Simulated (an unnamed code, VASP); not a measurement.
# SnAs2: VASP beside the unnamed code

```
Sn As
1.0
     1.79497    1.03633    6.52280
    -1.79497    1.03633    6.52280
     0.00000   -2.07266    6.52280
Sn As
1 2
Direct
  0.99813 0.99813 0.99813
  0.20555 0.20555 0.20555
  0.46302 0.46302 0.46302
```

Alike in both runs: functional PBE; k mesh 12 × 12 × 12; occupations gaussian, width 0.1 eV; no spin polarisation.

The unnamed code relaxed the structure, and its values are those at the end. VASP's run is a single point on that final structure, the one shown.

|  | VASP | unnamed code |
| --- | --- | --- |
| version | VASP 6.6.1 | unnamed code |
| potentials or method | VASP PAW PBE potentials, release 64 (Sn_d, As) | scalar-relativistic, plane waves, PAW |
| plane-wave cutoff (eV) | 520 | 420 |
| valence electrons in the cell | 24 | 44 |

```tsv
	VASP	unnamed code	unnamed code less VASP
gap on the k mesh at the Fermi level (eV)	none	none	-
pressure (GPa)	0.1	0.0	-0.14
rms of the force components (eV/Å)	0.022	0.001	-0.0218
```

A gap of «none» marks a metal or a gap that the smearing closes. VASP's potentials hold 24 valence electrons a cell and the unnamed code's 44, so a difference there can come from the potentials and not from the codes.

Cost of the runs:

|  | VASP | unnamed code |
| --- | --- | --- |
| wall time | not given | 8.4 min |
| run on | 1 core | 1 thread |
| processor | virtual AMD Turin | Arm Neoverse V1 |
| launch command | `mpirun -np 1 vasp_std > vasp.out` | `dft run input.yaml --threads 1 --pin off --max-ram 2560MiB --backend cpu --events-out ev --progress --plain --runs-dir out` |

Each time is that of a single run on a host shared with other jobs, which can slow it. The unnamed code's time covers its whole relaxation, of 14 steps. The unnamed code was a development build. These times show the scale of the cost.
